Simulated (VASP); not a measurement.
Write the native input for VASP 6.6.1 that does the following.

```yaml
Task: single point
Functional: PBEsol
Potentials_or_basis: VASP PAW PBE potentials, release 64 (S, I, Li_sv)
Cutoff: 750 eV
k_mesh: 4 × 4 × 4
Occupations: gaussian, width 0.05 eV
Spin: no spin polarisation
Dipole_correction: no
Further_INCAR_settings: ALGO = Normal; EDIFF = 1e-06; NBANDS = 19
```

The structure of Li3SI lies in POSCAR:

```
Li3SI
1.0
    5.9200000000      0.0000000000      0.0000000000
    0.0000000000      5.9200000000      0.0000000000
    0.0000000000      0.0000000000      5.9200000000
S I Li
1 1 3
Direct
    0.0000000000      0.0000000000      0.0000000000
    0.5000000000      0.5000000000      0.5000000000
    0.5000000000      0.5000000000      0.0000000000
    0.5000000000      0.0000000000      0.5000000000
    0.0000000000      0.5000000000      0.5000000000
```

The input as run:

INCAR

```
SYSTEM = Li3SI
  PREC = Accurate
  ENCUT = 750
  EDIFF = 1E-6
  ISMEAR = 0
  SIGMA = 0.05
  LREAL = .False.
  LASPH = .True.
  NELM = 120
  ALGO = Normal
  ISIF = 2
  LWAVE = .False.
  LCHARG = .True.
  GGA = PS
  LELF = .True.
  LVHAR = .True.
  NBANDS = 19
  GGA_COMPAT = .False.
```

KPOINTS

```
regular mesh
0
Gamma
  4 4 4
  0 0 0
```

Potentials or basis: VASP PAW PBE potentials, release 64 (S, I, Li_sv).

Command:

```sh
$ cat potpaw_PBE.64/S/POTCAR potpaw_PBE.64/I/POTCAR potpaw_PBE.64/Li_sv/POTCAR > POTCAR
$ mpirun -np 1 vasp_std > vasp.out
```

Results of the run:

| Item | Value |
| --- | --- |
| Pressure | -4.0 GPa |
| Band gap on the k mesh | 0.33 eV (least direct gap 0.40 eV) |

Caveat: the cell stands under tension; semilocal functionals underestimate gaps, and a narrow one can read as zero; the PAW data sets were made with another functional, which shifts forces and pressure a little; spin-orbit coupling is left out, which moves the levels of the heavy elements.

Run time: 74 s on 1 thread of Intel(R) Xeon(R) Processor (Emerald Rapids), on a shared host, peak memory 0.4 GiB.
